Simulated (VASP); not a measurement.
Nd2Y2Cl, 10 atoms in the cell. Symmetry: P-3m1, No. 164, trigonal system. Conventional cell: a = 3.710 Å, b = 3.710 Å, c = 13.057 Å, α = 90.00°, β = 90.00°, γ = 120.00°. Within 4.1 Å of Nd (site symmetry 3m) lie 3 Cl at 3.11 Å and 3 Y at 3.56 Å and 6 Nd at 3.71 Å. Within 4.7 Å of Y (site symmetry 3m) lie 3 Nd at 3.56 Å and 9 Y at 3.57 to 3.71 Å. Cl (site symmetry -3m) has 6 Nd at 3.11 Å and 6 Cl at 3.71 Å within 4.1 Å. 

```yaml
Program: VASP 6.6.1
Task: single point
Functional: PBE
Potentials_or_basis: VASP PAW PBE potentials, release 64 (Nd_3, Y_sv, Cl), 4f in core
Cutoff: 500 eV
k_mesh: 6 × 4 × 2
Occupations: gaussian, width 0.2 eV
Spin: no spin polarisation
Dipole_correction: no
Further_INCAR_settings: ALGO = Normal; EDIFF = 1e-06; NBANDS = 62
```

Potentials or basis: VASP PAW PBE potentials, release 64 (Nd_3, Y_sv, Cl), 4f in core.

Launch:

```console
$ cat potpaw_PBE.64/Nd_3/POTCAR potpaw_PBE.64/Y_sv/POTCAR potpaw_PBE.64/Cl/POTCAR > POTCAR
$ mpirun -np 1 vasp_std > vasp.out
```

Hardware: 1 thread of AMD EPYC (Zen 3), with other jobs on the host.

Task: How long does it take, and how much memory?

Result: Run time: 14 min on 1 thread of AMD EPYC (Zen 3), with other jobs on the host, peak memory 0.57 GiB. Counts: scf iterations 16, k points 24.
